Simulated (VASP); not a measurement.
Write the native input for VASP 6.6.1 that does the following.

| Property | Result |
| --- | --- |
| Task | relaxation of shape and atoms at fixed volume |
| Functional | PBE |
| Potentials or basis | VASP PAW PBE potentials, release 64 (Al) |
| Cutoff | 600 eV |
| k mesh | 26 × 26 × 26 |
| Occupations | gaussian, width 0.1 eV |
| Spin | no spin polarisation |
| Dipole correction | no |
| Further INCAR settings | ALGO = Fast; EDIFF = 1e-06; IBRION = 2; EDIFFG = -0.01; NSW = 50; ISIF = 4 |

The structure of Al lies in POSCAR:

```
Al
1.0
   -1.4140534182      1.4142519848      2.0002585851
    1.4140534182     -1.4142519848      2.0002585851
    1.4140534182      1.4142519848     -2.0002585851
Al
1
Direct
    0.5000000000      0.5000000000      0.0000000000
```

One way to write it, as run:

INCAR

```
PREC = Accurate ; ENCUT = 600
EDIFF = 1E-6 ; ISMEAR = 0
SIGMA = 0.1 ; LREAL = False
LASPH = True ; NELM = 100
ALGO = Fast ; ISIF = 4
LWAVE = False ; LCHARG = False
GGA = PE ; IBRION = 2
NSW = 50 ; EDIFFG = -0.01
```

KPOINTS

```
Automatic mesh
0
Gamma
  26 26 26
```

Potentials or basis: VASP PAW PBE potentials, release 64 (Al).

Launch:

```console
$ cat potpaw_PBE.64/Al/POTCAR > POTCAR
$ mpirun -np 1 vasp_std > vasp.out
```

Results of the run:

```
Pressure after relaxing : 2.5 GPa
Band gap on the k mesh  : zero (an odd number of electrons rules out a gap without spin polarisation)
```

Wall time 93 s on 1 thread of Intel Xeon 8481C (shared host), peak memory 0.37 GiB.
